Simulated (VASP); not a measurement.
The system is Zn2Ga2O3.

```
Zn Ga O
1.0
     3.08000    0.00000    0.00000
    -1.54000    2.66736    0.00000
     0.00000    0.00000   10.85000
Zn Ga O
2 2 3
Direct
  0.33333 0.66667 0.38000
  0.66667 0.33333 0.62000
  0.33333 0.66667 0.09500
  0.66667 0.33333 0.90500
  0.66667 0.33333 0.18000
  0.33333 0.66667 0.82000
  0.00000 0.00000 0.00000
```

```yaml
Program: VASP 6.6.1
Task: relaxation of cell and atoms
Functional: PBE
Potentials_or_basis: VASP PAW PBE potentials, release 64 (Zn, Ga_d, O)
Cutoff: 600 eV
k_mesh: 4 × 4 × 1
Occupations: gaussian, width 0.15 eV
Spin: no spin polarisation
```

At the start: pressure 9.4 GPa; volume 12.73 Å³/atom.

Task: Where does the relaxation end?

Result: Over 18 steps the energy falls by 375.6 meV/atom and the volume is 14.35 Å³/atom (+12.7 %); space group P-3m1 (No. 164, to 0.1 Å) before and after.

The path:
| step | energy change (eV) | largest force (eV/Å) | pressure (GPa) | volume (Å³) |
| --- | --- | --- | --- | --- |
| 1 | 0.0000 | 4.9024 | 9.43 | 89.14 |
| 2 | -1.8464 | 0.9523 | -3.56 | 99.07 |
| 3 | -1.8523 | 0.9396 | -4.00 | 99.67 |
| 4 | -2.1638 | 1.3591 | 1.08 | 95.98 |
| 5 | -2.1698 | 1.5635 | 2.06 | 95.40 |
| 6 | -2.4259 | 0.7196 | 1.29 | 95.49 |
| 7 | -2.4527 | 0.6486 | 1.04 | 95.49 |
| 8 | -2.5206 | 0.5102 | -0.01 | 96.71 |
| 9 | -2.5856 | 0.3231 | -2.15 | 99.79 |
| 10 | -2.6003 | 0.3695 | 0.94 | 98.20 |
| 11 | -2.6057 | 0.2168 | -0.15 | 98.73 |
| 12 | -2.6152 | 0.0758 | 0.27 | 98.48 |
| 13 | -2.6172 | 0.1205 | 0.58 | 98.30 |
| 14 | -2.6207 | 0.1402 | 0.09 | 99.01 |
| 15 | -2.6216 | 0.1564 | -0.31 | 99.60 |
| 16 | -2.6245 | 0.1057 | -0.12 | 99.77 |
| 17 | -2.6269 | 0.1799 | 0.23 | 100.11 |
| 18 | -2.6292 | 0.0542 | 0.06 | 100.47 |

Final structure:
```xyz
7
Lattice="2.9877 0.0000 0.0000 -1.4939 2.5875 0.0000 0.0000 0.0000 12.9966" Properties=species:S:1:pos:R:3 pbc="T T T"
Zn    0.0000    1.7250    5.3633
Zn    1.4939    0.8625    7.6333
Ga    0.0000    1.7250    1.4216
Ga    1.4939    0.8625   11.5751
O     1.4939    0.8625    2.2007
O     0.0000    1.7250   10.7960
O     0.0000    0.0000   12.9966
```

Caveat: the k points lie up to 0.61 Å⁻¹ apart in the final cell, too coarse for converged energies and pressures of a metal; a cell axis changed by over 15 % at a fixed basis, so the end point is rough; the relaxation stopped at a loose force limit of 0.08 eV/Å, so its end isn't a converged minimum.

The PBE cell relaxation behind this (7 atoms in its input) took 4.3 min of wall time on one MPI rank of Intel Xeon 6975P-C (Granite Rapids). Launch command: `mpirun -np 1 vasp_std > vasp.out`. The host was shared with other jobs.
